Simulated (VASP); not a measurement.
Crystal: LaPt3.

```
CELL_PARAMETERS angstrom
4.07450 0.00000 0.00000
0.00000 4.07450 0.00000
0.00000 0.00000 4.07450
ATOMIC_POSITIONS crystal
La 0.00000 0.00000 0.00000
Pt 0.00000 0.50000 0.50000
Pt 0.50000 0.00000 0.50000
Pt 0.50000 0.50000 0.00000
```

Base run:

* Program: VASP 6.6.1
* Functional: PBEsol
* Potentials or basis: VASP PAW PBE potentials, release 64 (La, Pt)
* Cutoff: 500 eV
* k mesh: 6 × 6 × 6
* Occupations: fermi-dirac, width 0.1 eV
* Spin: no spin polarisation

Its results: band gap on the k mesh zero (an odd number of electrons rules out a gap without spin polarisation); pressure 13.4 GPa.

The run is repeated on the same cell with these changes: functional from PBEsol to BLYP. What comes out?

Band gap on the k mesh zero (an odd number of electrons rules out a gap without spin polarisation); pressure 36.5 GPa.

BLYP binds less tightly than PBEsol, so the same cell stands under more pressure.

Caveats: the cell stands under pressure; the PAW data sets were made with another functional, which shifts forces and pressure a little; spin-orbit coupling is left out, which moves the levels of the heavy elements.

Wall time of the runs with 4 atoms in the input: PBEsol single point, 48 s; BLYP single point, 81 s. They ran on one MPI rank of Intel Xeon (Emerald Rapids). Launch command: `mpirun -np 1 vasp_std > vasp.out`. The times give a sense of scale, and aren't a controlled comparison. The hosts were shared, so the times are rough.
